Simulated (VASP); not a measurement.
# MgS (P4_2/mnm) in VASP: a series of runs

Runs on MgS. Level: PBE. Tasks: relaxation of cell and atoms.

Program: VASP 6.6.1. These are calculated values, not measurements. Logs are shortened: lines on timing, memory, paths and dates and some standing lists are left out, and cuts for length are marked.

### Step 1. The cell of the first run

It takes space group P4_2/mnm (No. 136, tetragonal). The conventional cell has a = 6.618 Å, b = 6.618 Å, c = 3.909 Å, α = 90.00°, β = 90.00°, γ = 90.00°. Within 3.1 Å of Mg (site symmetry m2m) lie 4 S at 2.33 to 2.41 Å. S (site symmetry m2m) has 4 Mg at 2.33 to 2.41 Å within 3.1 Å.

The cell was generated, and may not be a known phase.

### Step 2. Relaxation of cell and atoms, PBE

Input file INCAR:

```
PREC     = Accurate       # precision mode
ENCUT    = 600            # plane-wave cutoff, eV
EDIFF    = 1E-6           # SCF threshold, eV
ISMEAR   = 0              # smearing method
SIGMA    = 0.1            # smearing width, eV
LREAL    = F              # projectors in reciprocal space
LASPH    = T              # aspherical terms in the spheres
NELM     = 100            # most SCF steps
ALGO     = Normal         # electronic algorithm
ISIF     = 3              # what is computed and relaxed
LWAVE    = F              # write WAVECAR
LCHARG   = F              # write CHGCAR
GGA      = PE             # functional
IBRION   = 2              # ionic algorithm
NSW      = 90             # ionic steps
EDIFFG   = -0.04          # ionic threshold
```

Input file KPOINTS:

```
Automatic mesh
0
Gamma
  4 4 4
```

Input file POSCAR:

```
MgS
1.0
    6.6177663500      0.0000000000      0.0000000000
    0.0000000000      6.6177663500      0.0000000000
    0.0000000000      0.0000000000      3.9085750900
Mg S
4 4
Direct
    0.6823628100      0.6823628100      0.0000000000
    0.8176371900      0.1823628100      0.5000000000
    0.3176371900      0.3176371900      0.0000000000
    0.1823628100      0.8176371900      0.5000000000
    0.8176371900      0.8176371900      0.5000000000
    0.6823628100      0.3176371900      0.0000000000
    0.1823628100      0.1823628100      0.5000000000
    0.3176371900      0.6823628100      0.0000000000
```

Potentials or basis: VASP PAW PBE potentials, release 64 (Mg, S).

Launch:

```
$ cat potpaw_PBE.64/Mg/POTCAR potpaw_PBE.64/S/POTCAR > POTCAR
$ mpirun -np 1 vasp_std > vasp.out
```

OUTCAR:

```text
PREC = Accurate
   ENCUT = 600
   EDIFF = 1E-6
   ISMEAR = 0
   LREAL = F
   LASPH = T
   NELM = 100
   ISIF = 3
   GGA = PE
   IBRION = 2
   NSW = 90
   EDIFFG = -0.04

 ion  position               nearest neighbor table
   1  0.682  0.682  0.000-   5 2.33   5 2.33   8 2.41   6 2.41   3 3.41
   2  0.818  0.182  0.500-   6 2.33   6 2.33   7 2.41   5 2.41   4 3.41
   3  0.318  0.318  0.000-   7 2.33   7 2.33   8 2.41   6 2.41   1 3.41
   4  0.182  0.818  0.500-   8 2.33   8 2.33   5 2.41   7 2.41   2 3.41
   5  0.818  0.818  0.500-   1 2.33   1 2.33   4 2.41   2 2.41
   6  0.682  0.318  0.000-   2 2.33   2 2.33   3 2.41   1 2.41
   7  0.182  0.182  0.500-   3 2.33   3 2.33   4 2.41   2 2.41
   8  0.318  0.682  0.000-   4 2.33   4 2.33   1 2.41   3 2.41

  LATTYP: Found a simple tetragonal cell.
 ALAT       =     6.6177663500
 C/A-ratio  =     0.5906184781

  Lattice vectors:

 A1 = (   6.6177663500,   0.0000000000,   0.0000000000)
 A2 = (   0.0000000000,   6.6177663500,   0.0000000000)
 A3 = (   0.0000000000,   0.0000000000,   3.9085750900)

Analysis of symmetry for initial positions (statically):
=====================================================================
 Subroutine PRICEL returns:
 Original cell was already a primitive cell.

 Routine SETGRP: Setting up the symmetry group for a
 simple tetragonal supercell.

 Subroutine GETGRP returns: Found 16 space group operations
 (whereof  8 operations were pure point group operations)
 out of a pool of 16 trial point group operations.

The static configuration has the point symmetry D_2h.
 The point group associated with its full space group is D_4h.

Analysis of symmetry for dynamics (positions and initial velocities):
=====================================================================
 Subroutine PRICEL returns:
 Original cell was already a primitive cell.

 Routine SETGRP: Setting up the symmetry group for a
 simple tetragonal supercell.

 Subroutine GETGRP returns: Found 16 space group operations
 (whereof  8 operations were pure point group operations)
 out of a pool of 16 trial point group operations.

The dynamic configuration has the point symmetry D_2h.
 The point group associated with its full space group is D_4h.

 Subroutine INISYM returns: Found 16 space group operations
 (whereof  8 operations are pure point group operations),
 and found     1 'primitive' translations

----------------------------------------------------------------------------------------

                                     Primitive cell

  volume of cell :     171.1754

  direct lattice vectors                    reciprocal lattice vectors
     6.617766350  0.000000000  0.000000000     0.151108387  0.000000000  0.000000000
     0.000000000  6.617766350  0.000000000     0.000000000  0.151108387  0.000000000
     0.000000000  0.000000000  3.908575090     0.000000000  0.000000000  0.255847714

  length of vectors
     6.617766350  6.617766350  3.908575090     0.151108387  0.151108387  0.255847714

  position of ions in fractional coordinates (direct lattice)
     0.682362810  0.682362810  0.000000000
     0.817637190  0.182362810  0.500000000
     0.317637190  0.317637190  0.000000000
     0.182362810  0.817637190  0.500000000
     0.817637190  0.817637190  0.500000000
     0.682362810  0.317637190  0.000000000
     0.182362810  0.182362810  0.500000000
     0.317637190  0.682362810  0.000000000

  ion indices of the primitive-cell ions
   primitive index   ion index
                 1           1
                 2           2
                 3           3
                 4           4
                 5           5
                 6           6
                 7           7
                 8           8

----------------------------------------------------------------------------------------

 KPOINTS: Automatic mesh

Automatic generation of k-mesh.
 Grid dimensions read from file:
 generate k-points for:    4    4    4

 Generating k-lattice:

  Cartesian coordinates                     Fractional coordinates (reciprocal lattice)
     0.037777097  0.000000000  0.000000000     0.250000000  0.000000000  0.000000000
     0.000000000  0.037777097  0.000000000     0.000000000  0.250000000  0.000000000
     0.000000000  0.000000000  0.063961928     0.000000000  0.000000000  0.250000000

  Length of vectors
     0.037777097  0.037777097  0.063961928

  Shift w.r.t. Gamma in fractional coordinates (k-lattice)
     0.000000000  0.000000000  0.000000000

 Subroutine IBZKPT returns following result:
 ===========================================

 Found     18 irreducible k-points:

 Following reciprocal coordinates:
            Coordinates               Weight
  0.000000  0.000000  0.000000      1.000000
  0.250000  0.000000  0.000000      4.000000
  0.500000  0.000000  0.000000      2.000000
  0.250000  0.250000  0.000000      4.000000
  0.500000  0.250000  0.000000      4.000000
  0.500000  0.500000  0.000000      1.000000
[... 10 lines left out ...]
  0.500000  0.250000  0.500000      4.000000
  0.500000  0.500000  0.500000      1.000000
   k-points           NKPTS =     18   k-points in BZ     NKDIM =     18   number of bands    NBANDS=     21
   number of dos      NEDOS =    301   number of ions     NIONS =      8
   total plane-waves  NPLWV =  93312
   dimension x,y,z NGX =    54 NGY =   54 NGZ =   32
   dimension x,y,z NGXF=   108 NGYF=  108 NGZF=   64
   ions per type =               4   4
   NGX,Y,Z   is equivalent  to a cutoff of  13.57, 13.57, 13.61 a.u.
   NGXF,Y,Z  is equivalent  to a cutoff of  27.13, 27.13, 27.22 a.u.
 SYSTEM =  unknown system
   PREC   = accura    normal or accurate (medium, high low for compatibility)
   ISTART =      0    job   : 0-new  1-cont  2-samecut
   ICHARG =      2    charge: 1-file 2-atom 10-const
   ISPIN  =      1    spin polarized calculation?
   LNONCOLLINEAR =      F non collinear calculations
   LSORBIT =      F    spin-orbit coupling
   LASPH  =      T    aspherical Exc in radial PAW
   ENCUT  =  600.0 eV  44.10 Ry    6.64 a.u.  13.22 13.22  7.81*2*pi/ulx,y,z
   NELM   =    100;   NELMIN=  2; NELMDL= -5     # of ELM steps
   EDIFF  = 0.1E-05   stopping-criterion for ELM
   LREAL  =      F    real-space projection
   EDIFFG = -.4E-01   stopping-criterion for IOM
   NSW    =     90    number of steps for IOM
   IBRION =      2    ionic relax: 0-MD 1-quasi-New 2-CG
   NFREE  =      1    steps in history (QN), initial steepest desc. (CG)
   ISIF   =      3    stress and relaxation
   ISYM   =      2    0-nonsym 1-usesym 2-fastsym
   POTIM  = 0.5000    time-step for ionic-motion
   TEBEG  =    0.0;   TEEND  =   0.0 temperature during run
   PSTRESS=    0.0 pullay stress
   NELECT =      32.0000    total number of electrons
   NUPDOWN=      -1.0000    fix difference up-down
   EMIN   =  10.00;   EMAX   =-10.00  energy-range for DOS
   EFERMI =   0.00;   METHOD = LEGACY
   ISMEAR =     0;   SIGMA  =   0.10  broadening in eV -4-tet -1-fermi 0-gaus
   EFERMI_NEDOS =   21; number of points for ismear=-14 and -15
   IALGO  =     38    algorithm
   IMIX   =      4    mixing-type and parameters
     AMIX     =   0.40;   BMIX     =  1.00
     AMIX_MAG =   1.60;   BMIX_MAG =  1.00
  volume/ion in A,a.u.               =      21.40       144.39
  Fermi-wavevector in a.u.,A,eV,Ry     =   0.936076  1.768927 11.921942  0.876238
  Thomas-Fermi vector in A             =   2.063048
   LORBIT       =      0    0 simple, 1 ext, 2 COOP (PROOUT), +10 PAW based schemes
   GGA     = PE    functional components
   LHFCALC =     F    Hartree Fock is set to
   AEXX    =    0.0000 exact exchange contribution
   IVDW    =     0    specifies the selected vdW correction
   LEPSILON=     F    determine dielectric tensor
   LRPA    =     F    only Hartree local field effects (RPA)
 conjugate gradient relaxation of ions
 non-spin polarized calculation
 Gauss-broadening in eV      SIGMA  =   0.10
  energy-cutoff  :      600.00
  volume of cell :      171.18
 maximum number of plane-waves:      5738
 NGX is ok and might be reduce to    54

--------------------------------------- Ionic step        1  -------------------------------------------

 number of electron      32.0000000 magnetization

 Free energy of the ion-electron system (eV)
  ---------------------------------------------------
  ext. energy  EPLUGINS =         0.00000000
  ---------------------------------------------------
  free energy    TOTEN  =       -33.20564362 eV

  energy without entropy =      -33.20564362  energy(sigma->0) =      -33.20564362

------------------------ aborting loop because EDIFF is reached ----------------------------------------

  FORCE on cell =-STRESS in cart. coord.  units (eV):
  Direction    XX          YY          ZZ          XY          YZ          ZX
  --------------------------------------------------------------------------------------
  -------------------------------------------------------------------------------------
  Total        7.5630755      7.5630755     10.7612768      0.0000000      0.0000000      0.0000000
  in kB       70.7893129     70.7893129    100.7240238      0.0000000      0.0000000      0.0000000
  external PRESSURE =      80.7675499 kB  Pullay stress =       0.0000000 kB

 VOLUME and BASIS-vectors are now :
 -----------------------------------------------------------------------------
  energy-cutoff  :      600.00
  volume of cell :      171.18
      direct lattice vectors                 reciprocal lattice vectors
     6.617766350  0.000000000  0.000000000     0.151108387  0.000000000  0.000000000
     0.000000000  6.617766350  0.000000000     0.000000000  0.151108387  0.000000000
     0.000000000  0.000000000  3.908575090     0.000000000  0.000000000  0.255847714
[... 295 lines left out ...]
 POSITION                                       TOTAL-FORCE (eV/Angst)
 -----------------------------------------------------------------------------------
      4.63149      4.63149      4.06145         0.009299      0.009299     -0.000000
      5.68697      1.19200      2.03073        -0.009299      0.009299     -0.000000
      2.24748      2.24748      0.00000        -0.009299     -0.009299      0.000000
      1.19200      5.68697      2.03073         0.009299     -0.009299      0.000000
      5.59371      5.59371      2.03073        -0.030390     -0.030390      0.000000
      4.72475      2.15422      0.00000         0.030390     -0.030390      0.000000
      1.28527      1.28527      2.03073         0.030390      0.030390     -0.000000
      2.15422      4.72475      0.00000        -0.030390      0.030390      0.000000
 -----------------------------------------------------------------------------------
    total drift:                               -0.000000      0.000000     -0.000000

  FREE ENERGIE OF THE ION-ELECTRON SYSTEM (eV)
  ---------------------------------------------------
  free  energy   TOTEN  =       -33.7650932467 eV

  energy  without entropy=      -33.7650932467  energy(sigma->0) =      -33.76509325

--------------------------------------- Ionic step        9  -------------------------------------------

 number of electron      31.9999994 magnetization

 Free energy of the ion-electron system (eV)
  ---------------------------------------------------
  ext. energy  EPLUGINS =         0.00000000
  ---------------------------------------------------
  free energy    TOTEN  =       -33.76512418 eV

  energy without entropy =      -33.76512418  energy(sigma->0) =      -33.76512418

 E-fermi :   1.2237     XC(G=0):  -8.0938

 val. band max:        0.7621392683   @ k =   0.0000   0.0000   0.0000
 cond. band min:       4.1427876947   @ k =   0.0000   0.0000   0.0000
 fundamental gap:      3.3806484264
 Fermi energy:         1.2237307008

 k-point     1 :       0.0000    0.0000    0.0000
  band No.  band energies     occupation
      1     -10.5247      2.00000
      2      -9.8557      2.00000
      3      -9.8557      2.00000
      4      -9.7588      2.00000
      5      -2.6636      2.00000
      6      -1.5342      2.00000
[... 13 lines left out ...]
     20       5.8436      0.00000
     21       6.4157      0.00000
[... 428 lines left out ...]
 POSITION                                       TOTAL-FORCE (eV/Angst)
 -----------------------------------------------------------------------------------
      4.63324      4.63324      0.00000         0.002695      0.002695      0.000000
      5.68673      1.19325      2.03079        -0.002695      0.002695      0.000000
      2.24674      2.24674      0.00000        -0.002695     -0.002695     -0.000000
      1.19325      5.68673      2.03079         0.002695     -0.002695     -0.000000
      5.59481      5.59481      2.03079        -0.026396     -0.026396     -0.000000
      4.72515      2.15483      0.00000         0.026396     -0.026396     -0.000000
      1.28516      1.28516      2.03079         0.026396      0.026396     -0.000000
      2.15483      4.72515      0.00000        -0.026396      0.026396     -0.000000
 -----------------------------------------------------------------------------------
    total drift:                                0.000000     -0.000000      0.000000

  FREE ENERGIE OF THE ION-ELECTRON SYSTEM (eV)
  ---------------------------------------------------
  free  energy   TOTEN  =       -33.7651241849 eV

  energy  without entropy=      -33.7651241849  energy(sigma->0) =      -33.76512418

 reached required accuracy - stopping structural energy minimisation
```

It took 6.4 min on 1 thread of Intel Xeon Platinum 8259CL at 2.50GHz (Skylake/Cascade Lake), shared host; peak memory 0.34 GiB.

What came out:

```
Free energy                           : -33.7651 eV
Relaxed volume                        : 24.03 Å³/atom
Relaxed cell                          : a = 6.880 Å, b = 6.880 Å, c = 4.062 Å, α = 90.00°, β = 90.00°, γ = 90.00°
Space group after relaxing (to 0.1 Å) : P4_2/mnm (No. 136)
Energy gained by relaxing             : 69.9 meV/atom
Ionic steps                           : 9
Pressure after relaxing               : 0.1 GPa
Largest force after relaxing          : 0.037 eV/Å
Band gap on the k mesh                : 3.38 eV
```

Forces in eV/Å, atoms in the order of the input:
```
Mg   0.003  0.003  0.000
Mg  -0.003  0.003  0.000
Mg  -0.003 -0.003  0.000
Mg   0.003 -0.003  0.000
S   -0.026 -0.026  0.000
S    0.026 -0.026  0.000
S    0.026  0.026  0.000
S   -0.026  0.026  0.000
```

Stress tensor (GPa, compression positive):
```
0.09 0.00 0.00
0.00 0.09 0.00
0.00 0.00 0.21
```

The path:
```tsv
step	energy change (eV)	largest force (eV/Å)	pressure (GPa)	volume (Å³)
1	0.0000	0.3923	8.08	171.18
2	-0.4774	0.1750	-1.69	199.29
3	-0.5142	0.1762	0.01	192.57
4	-0.5141	0.1738	-0.12	193.01
5	-0.5260	0.1869	-0.16	193.21
6	-0.5420	0.2216	-0.28	193.79
7	-0.5506	0.1581	-0.17	193.34
8	-0.5594	0.0430	0.15	192.19
9	-0.5595	0.0373	0.13	192.25
```

Final structure:
```xyz
8
Lattice="6.8800 0.0000 0.0000 0.0000 6.8800 0.0000 0.0000 0.0000 4.0616" Properties=species:S:1:pos:R:3 pbc="T T T"
Mg    4.6332    4.6332    0.0000
Mg    5.6867    1.1933    2.0308
Mg    2.2467    2.2467    0.0000
Mg    1.1933    5.6867    2.0308
S     5.5948    5.5948    2.0308
S     4.7252    2.1548    0.0000
S     1.2852    1.2852    2.0308
S     2.1548    4.7252    0.0000
```

[end of part 1 of 2]
